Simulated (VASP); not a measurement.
A run of VASP 6.6.1 is set up as follows.

File INCAR:

```
SYSTEM = ZrO2
PREC = Accurate ; ENCUT = 600
EDIFF = 1E-6 ; ISMEAR = -1
SIGMA = 0.05 ; LREAL = .False.
LASPH = .True. ; NELM = 120
ALGO = Normal ; ISIF = 2
LWAVE = .False. ; LCHARG = .True.
GGA = VW ; LELF = .True.
LVHAR = .True. ; NBANDS = 60
GGA_COMPAT = .False.
```

Contents of KPOINTS:

```
Automatic mesh
0
Gamma
  5 5 5
  0 0 0
```

File POSCAR:

```
ZrO2
1.0
    5.1827983447      0.0000000000      0.0000000000
    0.0000000000      5.2367533219      0.0000000000
   -0.8533762843      0.0000000000      5.2899621445
Zr O
4 8
Direct
    0.2762000000      0.4603000000      0.7090000000
    0.7238000000      0.9603000000      0.7910000000
    0.7238000000      0.5397000000      0.2910000000
    0.2762000000      0.0397000000      0.2090000000
    0.0694000000      0.1685000000      0.8463000000
    0.9306000000      0.6685000000      0.6537000000
    0.9306000000      0.8315000000      0.1537000000
    0.0694000000      0.3315000000      0.3463000000
    0.4490000000      0.7441000000      0.9792000000
    0.5510000000      0.2441000000      0.5208000000
    0.5510000000      0.2559000000      0.0208000000
    0.4490000000      0.7559000000      0.4792000000
```

Potentials or basis: VASP PAW PBE potentials, release 64 (Zr_sv, O).

Run with:

```sh
$ cat potpaw_PBE.64/Zr_sv/POTCAR potpaw_PBE.64/O/POTCAR > POTCAR
$ mpirun -np 1 vasp_std > vasp.out
```

Predict the largest force.

0.208 eV/Å.

What does it give for the pressure?

-10.9 GPa.

Stress tensor (GPa, compression positive):
```
-11.06   0.00  -1.21
  0.00 -10.72   0.00
 -1.21   0.00 -10.88
```

Caveat: the cell stands under tension; the PAW data sets were made with another functional, which shifts forces and pressure a little.

Time and hardware: the SVWN5 single point behind this (12 atoms in its input) needed 13 min on one MPI rank of AMD EPYC 7571. The host was shared with other jobs, which can slow a run.
